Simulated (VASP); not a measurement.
# Al2O3 (P-6m2) in VASP: further runs, part 2 of 2

VASP 6.6.1.

## 5. Single point, PBE+D3(BJ), collinear spin, zero start

This run uses another cell than the first one, of 10.67 Å³/atom.

The input, INCAR:

```
PREC     = Accurate       # precision mode
ENCUT    = 600            # plane-wave cutoff, eV
EDIFF    = 1E-6           # SCF threshold, eV
ISMEAR   = 0              # smearing method
SIGMA    = 0.05           # smearing width, eV
LREAL    = False          # projectors in reciprocal space
LASPH    = True           # aspherical terms in the spheres
NELM     = 200            # most SCF steps
ALGO     = Normal         # electronic algorithm
ISIF     = 2              # what is computed and relaxed
LWAVE    = False          # write WAVECAR
LCHARG   = False          # write CHGCAR
ISPIN    = 2              # spin polarisation
MAGMOM   = 0 0 0 0 0      # initial moments
LORBIT   = 11             # projections on sites
GGA      = PE             # functional
IVDW     = 12             # dispersion correction
NBANDS   = 24             # bands
GGA_COMPAT= False
```

The input, KPOINTS:

```
Automatic mesh
0
Gamma
  9 9 4
```

The input, POSCAR:

```
Al2O3
1.0
    2.8924537055      0.0000000000      0.0000000000
   -1.4462268528      2.5049383882      0.0000000000
    0.0000000000      0.0000000000      7.3605135856
Al O
2 3
Direct
    0.0000000000      0.0000000000      0.1907358529
    0.0000000000      0.0000000000      0.8092641471
    0.3333333333      0.6666666667      0.2977981479
    0.6666666667      0.3333333333      0.0000000000
    0.3333333333      0.6666666667      0.7022018521
```

Potentials or basis: VASP PAW PBE potentials, release 64 (Al, O).

The run is started by

```sh
> cat potpaw_PBE.64/Al/POTCAR potpaw_PBE.64/O/POTCAR > POTCAR
> mpirun -np 1 vasp_std > vasp.out
```

OUTCAR:

```text
PREC = Accurate
   ENCUT = 600
   EDIFF = 1E-6
   ISMEAR = 0
   LREAL = False
   LASPH = True
   NELM = 200
   ISIF = 2
   ISPIN = 2
   LORBIT = 11
   GGA = PE
   IVDW = 12
 IVDW          = 12

 ion  position               nearest neighbor table
   1  0.000  0.000  0.191-   3 1.85   3 1.85   3 1.85   4 2.18   4 2.18   4 2.18   2 2.81
   2  0.000  0.000  0.809-   5 1.85   5 1.85   5 1.85   4 2.18   4 2.18   4 2.18   1 2.81
   3  0.333  0.667  0.298-   1 1.85   1 1.85   1 1.85
   4  0.667  0.333  0.000-   1 2.18   2 2.18   1 2.18   2 2.18   1 2.18   2 2.18
   5  0.333  0.667  0.702-   2 1.85   2 1.85   2 1.85

  LATTYP: Found a hexagonal cell.
[... 1539 lines left out ...]

 POSITION                                       TOTAL-FORCE (eV/Angst)
 -----------------------------------------------------------------------------------
      0.00000      0.00000      1.40391        -0.000000      0.000000      1.665611
      0.00000      0.00000      5.95660        -0.000000      0.000000     -1.665611
     -0.00000      1.66996      2.19195        -0.000000     -0.000000     -2.006515
      1.44623      0.83498      0.00000         0.000000     -0.000000      0.000000
     -0.00000      1.66996      5.16857         0.000000     -0.000000      2.006515
 -----------------------------------------------------------------------------------
    total drift:                               -0.000000      0.000000      0.000000

  FREE ENERGIE OF THE ION-ELECTRON SYSTEM (eV)
  ---------------------------------------------------
  free  energy   TOTEN  =       -37.0695435811 eV

  energy  without entropy=      -37.0695435811  energy(sigma->0) =      -37.06954358

 total charge

# of ion       s       p       d       tot
------------------------------------------
    1        0.321   0.373   0.000   0.694
    2        0.321   0.373   0.000   0.694
    3        1.555   3.568   0.000   5.122
    4        1.552   3.488   0.000   5.040
    5        1.555   3.568   0.000   5.122
--------------------------------------------------
tot          5.304  11.369   0.000  16.673

 magnetization (x)

# of ion       s       p       d       tot
------------------------------------------
    1        0.000   0.000   0.000   0.000
    2        0.000   0.000   0.000   0.000
    3        0.000  -0.000   0.000   0.000
    4        0.000  -0.000   0.000   0.000
    5        0.000  -0.000   0.000   0.000
--------------------------------------------------
tot          0.000  -0.000   0.000   0.000
```

Run time: 2.2 min. Hardware: 1 thread of Intel Xeon 8259CL, shared host; peak memory 0.25 GiB.

What came out:

| Item | Value |
| --- | --- |
| Free energy | -37.0695 eV |
| Pressure | -11.0 GPa |
| Largest force | 2.007 eV/Å |
| Band gap on the k mesh | 3.82 eV (least direct gap 3.88 eV) |
| Net moment | 0.00 μB per cell |
| Valence electrons inside the program's atomic spheres | Al 0.69; O 5.12, 5.04 (each value once) |
| Dispersion energy per atom | -0.189 eV |

Forces on the atoms (eV/Å):
```
Al   0.000  0.000  1.666
Al   0.000  0.000 -1.666
O    0.000  0.000 -2.007
O    0.000  0.000  0.000
O    0.000  0.000  2.007
```

Levels at points of the mesh, in eV from the valence-band top:
Spin up:
```
           k point  band 8  band 9  band 10  band 11  band 12  band 13  band 14  band 15  band 16  band 17
(0.00, 0.00, 0.00)   -0.87   -0.87    -0.76    -0.76    -0.06     3.82     7.30     7.88    12.33    12.56
(0.00, 0.00, 0.50)   -0.91   -0.91    -0.91    -0.72    -0.72     4.28     6.97     7.87    11.97    13.72
```
Spin down:
```
           k point  band 8  band 9  band 10  band 11  band 12  band 13  band 14  band 15  band 16  band 17
(0.00, 0.00, 0.00)   -0.87   -0.87    -0.76    -0.76    -0.06     3.82     7.30     7.88    12.33    12.56
(0.00, 0.00, 0.50)   -0.91   -0.91    -0.91    -0.72    -0.72     4.28     6.97     7.87    11.97    13.72
```

Caveat: the cell stands under tension; forces of over 1 eV/Å act on the atoms, so gaps and moduli don't describe the material at rest.

## 6. Overview

```csv
level,spin,cell,gap on the mesh (eV),pressure (GPa),largest force (eV/Å)
PBE+D3(BJ),off,"a = 2.815, b = 2.815, c = 7.164 Å, angles 90.0, 90.0, 120.0°, 5 atoms, atomic positions A",4.12,-0.3,2.34
PBE+D3(BJ),off,"a = 2.867, b = 2.867, c = 7.296 Å, angles 90.0, 90.0, 120.0°, 5 atoms, atomic positions B",4.31,-3.7,0.91
RPBE+D3(BJ),off,"a = 2.942, b = 2.942, c = 7.486 Å, angles 90.0, 90.0, 120.0°, 5 atoms, atomic positions A",3.27,-25.8,3.08
PBE+D3(BJ),"collinear, zero start","a = 2.892, b = 2.892, c = 7.361 Å, angles 90.0, 90.0, 120.0°, 5 atoms, atomic positions C",3.82,-11.0,2.01
```

Alike in all rows: task single point; potentials or basis VASP PAW PBE potentials, release 64 (Al, O); k mesh 9 × 9 × 4; cutoff (eV) 600; smearing gaussian 0.05 eV.

Caveats: the cell stands under tension (at least some runs); forces of over 1 eV/Å act on the atoms, so gaps and moduli don't describe the material at rest (at least some runs); the stress differs along the axes, from -6 to 3 GPa (at least some runs); the PAW data sets were made with another functional, which shifts forces and pressure a little (at least some runs).

Total energies depend on the potentials used, so only differences within one code and one set of settings carry meaning.
